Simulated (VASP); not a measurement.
Hf8O15 (a cell with a defect): single point with LDA

The system is Hf8O15 (a cell with a defect).

```xyz
23
Lattice="0.0000 5.0697 5.1017 5.2943 0.0000 5.1017 5.2943 5.0697 0.0000" Properties=species:S:1:pos:R:3 pbc="T T T"
Hf    0.1839    1.3708    1.2455
Hf    5.4434    6.3843    6.3979
Hf    7.9492    6.2692    3.6324
Hf    7.8027    6.3802    8.9065
Hf    2.8254    3.7467    1.2501
Hf    2.9430    3.7567    6.3879
Hf    5.0835    3.6692    3.7065
Hf   10.3888    8.7187    8.8764
O     1.9608    0.4081    1.8476
O     7.2031    5.4306    7.1085
O     6.0765    5.2477    9.6780
O     3.9564    2.4100    2.5138
O     9.1950    7.4060    7.6026
O     3.9362    2.3446    5.0286
O     4.0734    7.4662    5.1118
O     6.6240    2.7469    4.9295
O     6.1836    6.1257    4.5513
O     1.2756    2.8000    2.5038
O     6.5344    7.9129    7.3000
O     4.5501    4.7920    2.0067
O     4.4953    4.7940    7.2260
O     8.5599    4.5978    4.4591
O     3.5407    4.7871    4.5863
```

| Quantity | Value |
| --- | --- |
| Program | VASP 6.6.1 |
| Task | single point |
| Functional | LDA |
| Potentials or basis | VASP PAW LDA potentials, release 64 (Hf_pv, O) |
| Cutoff | 520 eV |
| k mesh | 1 × 1 × 1, shifted |
| Occupations | fermi-dirac, width 0.01 eV |
| Spin | no spin polarisation |
| Dipole correction | no |
| Charge | 2 |
| Further INCAR settings | ALGO = Normal; EDIFF = 1e-06; NBANDS = 102; NELECT = 168.0 |

| Item | Value |
| --- | --- |
| Largest force | 0.630 eV/Å |

Forces in eV/Å, atoms in the order of the input:
```
Hf   0.139 -0.177  0.257
Hf   0.129  0.104  0.182
Hf  -0.283 -0.246 -0.158
Hf  -0.017 -0.176 -0.008
Hf   0.011 -0.043  0.013
Hf   0.271  0.129  0.388
Hf  -0.474 -0.263 -0.322
Hf  -0.423 -0.006 -0.142
O    0.059  0.006  0.087
O    0.027 -0.002  0.121
O   -0.030  0.146 -0.061
O    0.073  0.204  0.028
O   -0.099  0.257 -0.114
O    0.203  0.177  0.002
O    0.106  0.119  0.058
O    0.004 -0.110 -0.130
O    0.221  0.002  0.151
O    0.006 -0.113 -0.054
O   -0.016 -0.178 -0.130
O   -0.001  0.001 -0.086
O   -0.113 -0.033 -0.191
O    0.183  0.162  0.086
O    0.024  0.041  0.022
```

Levels at points of the mesh, in eV from the Fermi level:
```tsv
k point	band 80	band 81	band 82	band 83	band 84	band 85	band 86	band 87	band 88	band 89
(0.25, 0.25, 0.25)	-1.04	-0.93	-0.80	-0.38	-0.29	3.27	3.80	3.99	4.25	4.42
```

Wall time 5.5 min on 1 thread of Intel(R) Xeon(R) Processor (Emerald Rapids), on a shared host, peak memory 0.36 GiB.

Caveat: the cell carries a net charge on a neutralising background, which shifts energy and pressure; the cell is charged against a uniform background, so pressure and absolute levels hang on convention; spin-orbit coupling is left out, which moves the levels of the heavy elements.
